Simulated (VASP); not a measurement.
# ZnO (P6_3mc) in VASP: electric field gradients with PBEsol

Aim: the electric field gradients of ZnO with PBEsol.

All numbers are computed with VASP 6.6.1; they aren't measurements. Logs are shortened: lines on timing, memory, paths and dates and some standing lists are left out, and cuts for length are marked.

**What was measured.**

“Electronic structure of alkaline earth and post-transition metal oxides”, 2009, arxiv:0908.1581 quotes, for a bulk crystal of ZnO: band gap 3.37 eV.

The runs below are set against these values where they give the same quantity.

### Step 1. The cell of the first run

The structure is hexagonal, space group P6_3mc (No. 186). The conventional cell has a = 3.249 Å, b = 3.249 Å, c = 5.206 Å, α = 90.00°, β = 90.00°, γ = 120.00°. Within 2.6 Å of Zn (site symmetry 3m) lie 4 O at 1.97 to 1.98 Å. O (site symmetry 3m) has 4 Zn at 1.97 to 1.98 Å within 2.6 Å.

### Step 2. Electric field gradients, PBEsol

Contents of INCAR:

```
ALGO     = Normal         # electronic algorithm
EDIFF    = 1E-8           # SCF threshold, eV
ENCUT    = 520            # plane-wave cutoff, eV
GGA      = PS             # functional
ISIF     = 2              # what is computed and relaxed
ISMEAR   = 0              # smearing method
LASPH    = True           # aspherical terms in the spheres
LCHARG   = False          # write CHGCAR
LEFG     = True         
LREAL    = Auto         
LUSENCCL = False        
LWAVE    = False          # write WAVECAR
NBANDS   = 86             # bands
NELM     = 80             # most SCF steps
PREC     = Accurate       # precision mode
SIGMA    = 0.01           # smearing width, eV
```

Contents of KPOINTS:

```
k-points
0
Gamma
  7 7 7
```

Contents of POSCAR:

```
ZnO
1.0
   -4.8739620000      2.8139832727      5.2057090000
    4.8739620000     -2.8139832727      5.2057090000
    1.6246540000      2.8139832727     -5.2057090000
Zn O
8 8
Direct
    0.5833333334      0.4166666666      0.5000000000
    0.0833333334      0.9166666666      0.5000000000
    0.0833333334      0.4166666666      0.0000000000
    0.5833333334      0.9166666666      0.0000000000
    0.1666666666      0.3333333334      0.5000000000
    0.6666666666      0.8333333334      0.5000000000
    0.6666666666      0.3333333334      0.0000000000
    0.1666666666      0.8333333334      0.0000000000
    0.3561716666      0.5228383334      0.5000000000
    0.8561716666      0.0228383334      0.5000000000
    0.8561716666      0.5228383334      0.0000000000
    0.3561716666      0.0228383334      0.0000000000
    0.7728383334      0.6061716666      0.5000000000
    0.2728383334      0.1061716666      0.5000000000
    0.2728383334      0.6061716666      0.0000000000
    0.7728383334      0.1061716666      0.0000000000
```

Potentials or basis: VASP PAW PBE potentials, release 64 (Zn, O).

Started as:

```
cat potpaw_PBE.64/Zn/POTCAR potpaw_PBE.64/O/POTCAR > POTCAR
mpirun -np 1 vasp_std > vasp.out
```

OUTCAR:

```text
EDIFF = 1E-8
   ENCUT = 520
   GGA = PS
   ISIF = 2
   ISMEAR = 0
   LASPH = True
   LREAL = Auto
   NELM = 80
   PREC = Accurate

 ion  position               nearest neighbor table
   1  0.583  0.417  0.500-  13 1.97  11 1.98  12 1.98   9 1.98
   2  0.083  0.917  0.500-  14 1.97  12 1.98  11 1.98  10 1.98
   3  0.083  0.417  0.000-  15 1.97   9 1.98  10 1.98  11 1.98
   4  0.583  0.917  0.000-  16 1.97  10 1.98   9 1.98  12 1.98
   5  0.167  0.333  0.500-   9 1.97  16 1.98  15 1.98  14 1.98
   6  0.667  0.833  0.500-  10 1.97  15 1.98  16 1.98  13 1.98
[... 8 lines left out ...]
  15  0.273  0.606  0.000-   3 1.97   6 1.98   5 1.98   8 1.98
  16  0.773  0.106  0.000-   4 1.97   5 1.98   6 1.98   7 1.98

  LATTYP: Found a face centered orthorhombic cell.
 ALAT       =     6.4986160000
 B/A-ratio  =     1.6020977390
 C/A-ratio  =     1.7320508076

  Lattice vectors:

 A1 = (  -4.8739620000,   2.8139832727,  -5.2057090000)
 A2 = (  -3.2493080000,   5.6279665454,   0.0000000000)
 A3 = (   1.6246540000,   2.8139832727,  -5.2057090000)

Analysis of symmetry for initial positions (statically):
=====================================================================
 Subroutine PRICEL returns following result:

  LATTYP: Found a hexagonal cell.
 ALAT       =     3.2493080000
 C/A-ratio  =     1.6020977390

  Lattice vectors:

 A1 = (   1.6246540000,   2.8139832727,   0.0000000000)
 A2 = (   1.6246540000,  -2.8139832727,   0.0000000000)
 A3 = (   0.0000000000,   0.0000000000,  -5.2057090000)

   4 primitive cells build up your supercell.

 Routine SETGRP: Setting up the symmetry group for a
 face centered orthorhombic supercell.

 Subroutine GETGRP returns: Found  4 space group operations
 (whereof  2 operations were pure point group operations)
 out of a pool of  8 trial point group operations.

The static configuration has the point symmetry C_1h.
 The point group associated with its full space group is C_2v.

Analysis of symmetry for dynamics (positions and initial velocities):
=====================================================================
 Subroutine PRICEL returns following result:

  LATTYP: Found a hexagonal cell.
 ALAT       =     3.2493080000
 C/A-ratio  =     1.6020977390

  Lattice vectors:

 A1 = (   1.6246540000,   2.8139832727,   0.0000000000)
 A2 = (   1.6246540000,  -2.8139832727,   0.0000000000)
 A3 = (   0.0000000000,   0.0000000000,  -5.2057090000)

   4 primitive cells build up your supercell.

 Routine SETGRP: Setting up the symmetry group for a
 face centered orthorhombic supercell.

 Subroutine GETGRP returns: Found  4 space group operations
 (whereof  2 operations were pure point group operations)
 out of a pool of  8 trial point group operations.

The dynamic configuration has the point symmetry C_1h.
 The point group associated with its full space group is C_2v.

 Subroutine INISYM returns: Found  4 space group operations
 (whereof  2 operations are pure point group operations),
 and found     4 'primitive' translations

----------------------------------------------------------------------------------------

                                     Primitive cell

  volume of cell :      47.5984

  direct lattice vectors                    reciprocal lattice vectors
     1.624654000  2.813983273  0.000000000     0.307757836  0.177684070  0.000000000
     1.624654000 -2.813983273  0.000000000     0.307757836 -0.177684070  0.000000000
     0.000000000  0.000000000 -5.205709000     0.000000000  0.000000000 -0.192096792

  length of vectors
     3.249308000  3.249308000  5.205709000     0.355368139  0.355368139  0.192096792

  position of ions in fractional coordinates (direct lattice)
     0.333333333  0.666666666  0.500000000
     0.666666667  0.333333334  0.000000000
     0.666666667  0.333333334  0.620990000
     0.333333333  0.666666666  0.120990000

  ion indices of the primitive-cell ions
   primitive index   ion index
                 1           1
                 2           5
[... 57 lines left out ...]
   number of dos      NEDOS =    301   number of ions     NIONS =     16
   total plane-waves  NPLWV = 172800
   dimension x,y,z NGX =    60 NGY =   60 NGZ =   48
   dimension x,y,z NGXF=   120 NGYF=  120 NGZF=   96
   ions per type =               8   8
   NGX,Y,Z   is equivalent  to a cutoff of  13.01, 13.01, 13.00 a.u.
   NGXF,Y,Z  is equivalent  to a cutoff of  26.02, 26.02, 26.01 a.u.
 SYSTEM =  unknown system
   PREC   = accura    normal or accurate (medium, high low for compatibility)
   ISTART =      0    job   : 0-new  1-cont  2-samecut
   ICHARG =      2    charge: 1-file 2-atom 10-const
   ISPIN  =      1    spin polarized calculation?
   LNONCOLLINEAR =      F non collinear calculations
   LSORBIT =      F    spin-orbit coupling
   LASPH  =      T    aspherical Exc in radial PAW
   ENCUT  =  520.0 eV  38.22 Ry    6.18 a.u.  14.25 14.25 11.41*2*pi/ulx,y,z
   NELM   =     80;   NELMIN=  2; NELMDL= -5     # of ELM steps
   EDIFF  = 0.1E-07   stopping-criterion for ELM
   LREAL  =      T    real-space projection
   EDIFFG = 0.1E-06   stopping-criterion for IOM
   NSW    =      0    number of steps for IOM
   IBRION =     -1    ionic relax: 0-MD 1-quasi-New 2-CG
   NFREE  =      0    steps in history (QN), initial steepest desc. (CG)
   ISIF   =      2    stress and relaxation
   ISYM   =      2    0-nonsym 1-usesym 2-fastsym
   POTIM  = 0.5000    time-step for ionic-motion
   TEBEG  =    0.0;   TEEND  =   0.0 temperature during run
   PSTRESS=    0.0 pullay stress
   NELECT =     144.0000    total number of electrons
   NUPDOWN=      -1.0000    fix difference up-down
   EMIN   =  10.00;   EMAX   =-10.00  energy-range for DOS
   EFERMI =   0.00;   METHOD = LEGACY
   ISMEAR =     0;   SIGMA  =   0.01  broadening in eV -4-tet -1-fermi 0-gaus
   EFERMI_NEDOS =   21; number of points for ismear=-14 and -15
   IALGO  =     38    algorithm
   IMIX   =      4    mixing-type and parameters
     AMIX     =   0.40;   BMIX     =  1.00
     AMIX_MAG =   1.60;   BMIX_MAG =  1.00
  volume/ion in A,a.u.               =      11.90        80.30
  Fermi-wavevector in a.u.,A,eV,Ry     =   1.491574  2.818667 30.270160  2.224794
  Thomas-Fermi vector in A             =   2.604212
   LORBIT       =      0    0 simple, 1 ext, 2 COOP (PROOUT), +10 PAW based schemes
   GGA     = PS    functional components
   LHFCALC =     F    Hartree Fock is set to
   AEXX    =    0.0000 exact exchange contribution
   IVDW    =     0    specifies the selected vdW correction
   LEPSILON=     F    determine dielectric tensor
   LRPA    =     F    only Hartree local field effects (RPA)
 non-spin polarized calculation
 Gauss-broadening in eV      SIGMA  =   0.01
  energy-cutoff  :      520.00
  volume of cell :      190.39
 maximum number of plane-waves:      5151
 NGX is ok and might be reduce to    60
   NGX = 29   NGY = 29   NGZ = 23

 number of electron     144.0000076 magnetization

 Free energy of the ion-electron system (eV)
  ---------------------------------------------------
  ext. energy  EPLUGINS =         0.00000000
  ---------------------------------------------------
  free energy    TOTEN  =       -77.64853666 eV

  energy without entropy =      -77.64853666  energy(sigma->0) =      -77.64853666

 E-fermi :   1.1246     XC(G=0): -11.1856

 val. band max:        1.0454517313   @ k =   0.0000   0.0000   0.0000
 cond. band min:       1.7313648025   @ k =   0.0000   0.0000   0.0000
 fundamental gap:      0.6859130712
 Fermi energy:         1.1246033475

 k-point     1 :       0.0000    0.0000    0.0000
  band No.  band energies     occupation
      1     -16.9927      2.00000
      2     -16.2912      2.00000
      3     -16.2412      2.00000
      4     -16.1663      2.00000
      5     -16.1663      2.00000
      6     -16.1663      2.00000
[... 2077 lines left out ...]
     83       9.5285      0.00000
     84       9.6712      0.00000

 [... further k-points ...]

 [bands above 84 left out]

------------------------ aborting loop because EDIFF is reached ----------------------------------------

  FORCE on cell =-STRESS in cart. coord.  units (eV):
  Direction    XX          YY          ZZ          XY          YZ          ZX
  --------------------------------------------------------------------------------------
  -------------------------------------------------------------------------------------
  Total       -1.2956632     -1.3031586      0.7437953     -0.0064912      0.0000000      0.0000000
  in kB      -10.9031113    -10.9661853      6.2590978     -0.0546237      0.0000000      0.0000000
  external PRESSURE =      -5.2033996 kB  Pullay stress =       0.0000000 kB

 VOLUME and BASIS-vectors are now :
 -----------------------------------------------------------------------------
  energy-cutoff  :      520.00
  volume of cell :      190.39
      direct lattice vectors                 reciprocal lattice vectors
    -4.873962000  2.813983273  5.205709000     0.000000000  0.177684070  0.096048396
     4.873962000 -2.813983273  5.205709000     0.153878918  0.088842035  0.096048396
     1.624654000  2.813983273 -5.205709000     0.153878918  0.266526105  0.000000000

 POSITION                                       TOTAL-FORCE (eV/Angst)
 -----------------------------------------------------------------------------------
     -0.00000      1.87599      2.60285         0.000247     -0.000143     -0.063853
      4.87396     -0.93799      2.60285         0.000247     -0.000143     -0.063853
      1.62465     -0.93799      2.60285         0.000247     -0.000143     -0.063853
      1.62465     -0.93799      7.80856         0.000247     -0.000143     -0.063853
      1.62465      0.93799      0.00000        -0.000247      0.000143     -0.063853
      1.62465      0.93799      5.20571        -0.000247      0.000143     -0.063853
[... 8 lines left out ...]
      1.62465     -0.93799      4.57587        -0.000168      0.000097      0.063853
     -3.24931      1.87599      4.57587        -0.000168      0.000097      0.063853
 -----------------------------------------------------------------------------------
    total drift:                                0.000010      0.000018     -0.021257

  FREE ENERGIE OF THE ION-ELECTRON SYSTEM (eV)
  ---------------------------------------------------
  free  energy   TOTEN  =       -77.6485366584 eV

  energy  without entropy=      -77.6485366584  energy(sigma->0) =      -77.64853666

 Electric field gradients (V/A^2)
---------------------------------------------------------------------
 ion       V_xx      V_yy      V_zz      V_xy      V_xz      V_yz
---------------------------------------------------------------------
   1      -0.414    -0.416     0.830    -0.002    -0.002    -0.002
   2      -0.414    -0.416     0.830    -0.002    -0.002    -0.002
   3      -0.414    -0.416     0.830    -0.002    -0.002    -0.002
   4      -0.414    -0.416     0.830    -0.002    -0.002    -0.002
   5      -0.414    -0.416     0.830    -0.002    -0.001    -0.003
   6      -0.414    -0.416     0.830    -0.002    -0.001    -0.003
[... 8 lines left out ...]
  15       0.958     0.960    -1.918     0.001     0.001     0.002
  16       0.958     0.960    -1.918     0.001     0.001     0.002
---------------------------------------------------------------------

 Electric field gradients after diagonalization (V/A^2)
 (convention: |V_zz| > |V_xx| > |V_yy|)
----------------------------------------------------------------------
 ion       V_xx      V_yy      V_zz     asymmetry (V_yy - V_xx)/ V_zz
----------------------------------------------------------------------
   1      -0.417    -0.413     0.830       0.005
   2      -0.417    -0.413     0.830       0.005
   3      -0.417    -0.413     0.830       0.005
   4      -0.417    -0.413     0.830       0.005
   5      -0.417    -0.413     0.830       0.005
   6      -0.417    -0.413     0.830       0.005
[... 8 lines left out ...]
  15       0.961     0.958    -1.918       0.002
  16       0.961     0.958    -1.918       0.002
----------------------------------------------------------------------

           NMR quadrupolar parameters

 Cq : quadrupolar parameter    Cq=e*Q*V_zz/h
 eta: asymmetry parameters     (V_yy - V_xx)/ V_zz
 Q  : nuclear electric quadrupole moment in mb (millibarn)
----------------------------------------------------------------------
 ion       Cq(MHz)       eta       Q (mb)
----------------------------------------------------------------------
   1       0.002       0.005       1.000
   2       0.002       0.005       1.000
   3       0.002       0.005       1.000
   4       0.002       0.005       1.000
   5       0.002       0.005       1.000
   6       0.002       0.005       1.000
[... 8 lines left out ...]
  15      -0.005       0.002       1.000
  16      -0.005       0.002       1.000
----------------------------------------------------------------------
```

Run time: 19 min. Hardware: 1 × NVIDIA H100 80GB with 1 thread of AMD EPYC 7R13 (Zen 3), shared host; peak memory 1.9 GiB.

What came out:

```
Free energy                             : -77.6485 eV
Pressure                                : -0.5 GPa
Largest force                           : 0.064 eV/Å
Band gap on the k mesh                  : 0.69 eV
Largest electric field gradient by atom : Zn +0.8; O -1.9 V/Å²
```

Forces on the atoms (eV/Å):
```
Zn   0.000  0.000 -0.064
Zn   0.000  0.000 -0.064
Zn   0.000  0.000 -0.064
Zn   0.000  0.000 -0.064
Zn   0.000  0.000 -0.064
Zn   0.000  0.000 -0.064
Zn   0.000  0.000 -0.064
Zn   0.000  0.000 -0.064
O    0.000  0.000  0.064
O    0.000  0.000  0.064
O    0.000  0.000  0.064
O    0.000  0.000  0.064
O    0.000  0.000  0.064
O    0.000  0.000  0.064
O    0.000  0.000  0.064
O    0.000  0.000  0.064
```

Stress tensor (GPa, compression positive):
```
-1.09 -0.01  0.00
-0.01 -1.10  0.00
 0.00  0.00  0.63
```

Electric field gradients, principal values (V/Å²):
```
atom   least  middle  greatest (by size)
1 Zn  -0.413  -0.417               0.830
2 Zn  -0.413  -0.417               0.830
3 Zn  -0.413  -0.417               0.830
4 Zn  -0.413  -0.417               0.830
5 Zn  -0.413  -0.417               0.830
6 Zn  -0.413  -0.417               0.830
7 Zn  -0.413  -0.417               0.830
8 Zn  -0.413  -0.417               0.830
 9 O   0.958   0.961              -1.918
10 O   0.958   0.961              -1.918
11 O   0.958   0.961              -1.918
12 O   0.958   0.961              -1.918
13 O   0.958   0.961              -1.918
14 O   0.958   0.961              -1.918
15 O   0.958   0.961              -1.918
16 O   0.958   0.961              -1.918
```

Caveat: semilocal functionals underestimate gaps, and a narrow one can read as zero; without QUAD_EFG the Cq values of the log hold for a quadrupole moment of 1 mb, not for the nuclei; the PAW data sets were made with another functional, which shifts forces and pressure a little.

### Step 3. How close it comes

Step 2. Against the measured gap of ZnO, 3.37 eV (quoted in “Electronic structure of alkaline earth and post-transition metal oxides”, 2009, arxiv:0908.1581), the calculated 0.69 eV is off by -2.68 eV. So large a miss can be the level of theory's own, or it may mean another phase, state or a wrong row. The value is that of PBEsol on a finite k mesh, which can miss the band edges, without temperature or zero-point motion. Semilocal functionals fall short of measured gaps as a rule.
